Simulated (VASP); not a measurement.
# Co (P6_3/mmc) in VASP: a series of runs, part 2 of 2

VASP 6.6.1.

### Step 5. Relaxation of shape and atoms at fixed volume, PBE (10.12 Å³/atom)

This run uses another cell than the first one, of 10.12 Å³/atom.

INCAR

```
PREC     = Accurate       # precision mode
ENCUT    = 600            # plane-wave cutoff, eV
EDIFF    = 1E-6           # SCF threshold, eV
ISMEAR   = 0              # smearing method
SIGMA    = 0.05           # smearing width, eV
LREAL    = F              # projectors in reciprocal space
LASPH    = T              # aspherical terms in the spheres
NELM     = 80             # most SCF steps
ALGO     = Fast           # electronic algorithm
ISIF     = 4              # what is computed and relaxed
LWAVE    = F              # write WAVECAR
LCHARG   = F              # write CHGCAR
GGA      = PE             # functional
IBRION   = 2              # ionic algorithm
NSW      = 60             # ionic steps
EDIFFG   = -0.01          # ionic threshold
```

KPOINTS

```
Automatic mesh
0
Gamma
  20 20 12
```

POSCAR

```
Co
1.0
    2.4375031213      0.0000000000      0.0000000000
   -1.2187515607      2.1109396249      0.0000000000
    0.0000000000      0.0000000000      3.9322931221
Co
2
Direct
    0.3333333333      0.6666666667      0.2500000000
    0.6666666667      0.3333333333      0.7500000000
```

Potentials or basis: VASP PAW PBE potentials, release 64 (Co).

Run with:

```bash
cat potpaw_PBE.64/Co/POTCAR > POTCAR
mpirun -np 1 vasp_std > vasp.out
```

OUTCAR:

```text
PREC = Accurate
   ENCUT = 600
   EDIFF = 1E-6
   ISMEAR = 0
   LREAL = F
   LASPH = T
   NELM = 80
   ISIF = 4
   GGA = PE
   IBRION = 2
   NSW = 60
   EDIFFG = -0.01

 ion  position               nearest neighbor table
   1  0.333  0.667  0.250-   2 2.42   2 2.42   2 2.42   2 2.42   2 2.42   2 2.42
   2  0.667  0.333  0.750-   1 2.42   1 2.42   1 2.42   1 2.42   1 2.42   1 2.42

  LATTYP: Found a hexagonal cell.
 ALAT       =     2.4375031213
 C/A-ratio  =     1.6132463945

[... 579 lines left out ...]

  FORCE on cell =-STRESS in cart. coord.  units (eV):
  Direction    XX          YY          ZZ          XY          YZ          ZX
  --------------------------------------------------------------------------------------
  -------------------------------------------------------------------------------------
  Total        0.6116758      0.6116758      0.6141827     -0.0000000      0.0000000      0.0000000
  in kB       48.4356337     48.4356337     48.6341478     -0.0000000      0.0000000      0.0000000
  external PRESSURE =      48.5018051 kB  Pullay stress =       0.0000000 kB

 VOLUME and BASIS-vectors are now :
 -----------------------------------------------------------------------------
  energy-cutoff  :      600.00
  volume of cell :       20.23
      direct lattice vectors                 reciprocal lattice vectors
     2.437503121  0.000000000  0.000000000     0.410255885  0.236861346  0.000000000
    -1.218751561  2.110939625  0.000000000     0.000000000  0.473722691  0.000000000
     0.000000000  0.000000000  3.932293122     0.000000000  0.000000000  0.254304542

 POSITION                                       TOTAL-FORCE (eV/Angst)
 -----------------------------------------------------------------------------------
     -0.00000      1.40729      0.98307         0.000000      0.000000      0.000000
      1.21875      0.70365      2.94922        -0.000000      0.000000      0.000000
 -----------------------------------------------------------------------------------
    total drift:                                0.000000     -0.000000     -0.000000

  FREE ENERGIE OF THE ION-ELECTRON SYSTEM (eV)
  ---------------------------------------------------
  free  energy   TOTEN  =       -13.6367449447 eV

  energy  without entropy=      -13.6304224228  energy(sigma->0) =      -13.63358368

 reached required accuracy - stopping structural energy minimisation
```

OSZICAR:

```text
N       E                     dE             d eps       ncg     rms          rms(c)
DAV:   1     0.932194108051E+02    0.93219E+02   -0.95235E+03  8088   0.214E+03
DAV:   2    -0.134824248546E+02   -0.10670E+03   -0.10027E+03  8028   0.309E+02
DAV:   3    -0.161472455260E+02   -0.26648E+01   -0.25518E+01  8533   0.715E+01
DAV:   4    -0.161815346834E+02   -0.34289E-01   -0.34275E-01 11142   0.661E+00
DAV:   5    -0.161821469721E+02   -0.61229E-03   -0.61227E-03  9399   0.784E-01    0.152E+01
RMM:   6    -0.139616577878E+02    0.22205E+01   -0.16979E+01  8008   0.696E+01    0.500E+00
RMM:   7    -0.136733112021E+02    0.28835E+00   -0.23332E+00  8008   0.295E+01    0.213E+00
RMM:   8    -0.136397138785E+02    0.33597E-01   -0.13239E-01  8192   0.325E+00    0.518E-01
RMM:   9    -0.136365078221E+02    0.32061E-02   -0.25309E-02  8267   0.270E+00    0.234E-01
RMM:  10    -0.136373204859E+02   -0.81266E-03   -0.12456E-02  8319   0.117E+00    0.204E-01
RMM:  11    -0.136366790729E+02    0.64141E-03   -0.35832E-03  8047   0.108E+00    0.476E-02
RMM:  12    -0.136367377908E+02   -0.58718E-04   -0.11291E-03  9530   0.286E-01    0.308E-02
RMM:  13    -0.136367609188E+02   -0.23128E-04   -0.14382E-04  9685   0.108E-01    0.449E-02
RMM:  14    -0.136367415439E+02    0.19375E-04   -0.60392E-05  8013   0.124E-01    0.244E-02
RMM:  15    -0.136367443625E+02   -0.28186E-05   -0.17241E-05  8108   0.327E-02    0.180E-02
RMM:  16    -0.136367449447E+02   -0.58217E-06   -0.27843E-06  5322   0.153E-02
   1 F= -.13636745E+02 E0= -.13633584E+02  d E =-.136367E+02
```

Run time: 2.1 min. Hardware: 1 thread of Intel Xeon 8259CL, shared host; peak memory 0.21 GiB.

What came out:

```
Free energy             : -13.6367 eV
Pressure after relaxing : 4.9 GPa
Band gap on the k mesh  : zero (bands 9 and 10 overlap by 1.59 eV)
```

Final structure:
```cif
data_structure
_symmetry_space_group_name_H-M 'P 1'
_symmetry_Int_Tables_number 1
_cell_length_a 2.4375
_cell_length_b 2.4375
_cell_length_c 3.9323
_cell_angle_alpha 90.000
_cell_angle_beta 90.000
_cell_angle_gamma 120.000
_cell_volume 20.23
loop_
_atom_site_label
_atom_site_type_symbol
_atom_site_fract_x
_atom_site_fract_y
_atom_site_fract_z
_atom_site_occupancy
Co1 Co 0.33333 0.66667 0.25000 1
Co2 Co 0.66667 0.33333 0.75000 1
```

Levels at points of the mesh, in eV from the Fermi level:
| k point | band 5 | band 6 | band 7 | band 8 | band 9 | band 10 | band 11 | band 12 | band 13 |
| --- | --- | --- | --- | --- | --- | --- | --- | --- | --- |
| (0.00, 0.00, 0.00) | -1.96 | -1.58 | -1.58 | -1.19 | -1.19 | -0.09 | 0.09 | 0.09 | 7.48 |
| (0.50, 0.00, 0.00) | -2.16 | -1.94 | -1.54 | 0.25 | 0.36 | 0.43 | 2.02 | 4.10 | 10.47 |
| (0.00, 0.00, 0.50) | -2.04 | -2.04 | -2.04 | -2.04 | -0.26 | -0.26 | -0.26 | -0.26 | 16.10 |
| (0.50, 0.00, 0.50) | -1.05 | -1.05 | -0.38 | -0.38 | 0.36 | 0.36 | 1.95 | 1.95 | 8.31 |

Caveat: the run has no spin polarisation. Spin polarisation is off, so any magnetic state and its effect on volume and gap are missing.

### Step 6. Overview

| task | cell | cutoff (eV) | gap on the mesh (eV) | pressure (GPa) |
| --- | --- | --- | --- | --- |
| single point | a = 2.470, b = 2.470, c = 3.985 Å, angles 90.0, 90.0, 120.0°, 2 atoms | 520 | none | -5.4 |
| single point | a = 2.486, b = 2.486, c = 4.010 Å, angles 90.0, 90.0, 120.0°, 2 atoms | 520 | none | -9.6 |
| relaxation of shape and atoms at fixed volume | relaxed from a = 2.421, b = 2.421, c = 3.905 Å, angles 90.0, 90.0, 120.0°, 2 atoms | 600 | none | 10.5 |
| relaxation of shape and atoms at fixed volume | relaxed from a = 2.438, b = 2.438, c = 3.932 Å, angles 90.0, 90.0, 120.0°, 2 atoms | 600 | none | 4.9 |

Alike in all rows: level PBE; potentials or basis VASP PAW PBE potentials, release 64 (Co); no spin polarisation; k mesh 20 × 20 × 12; smearing gaussian 0.05 eV.

Caveats: the run has no spin polarisation; the cell stands under tension (at least some runs).

Total energies depend on the potentials used, so only differences within one code and one set of settings carry meaning.
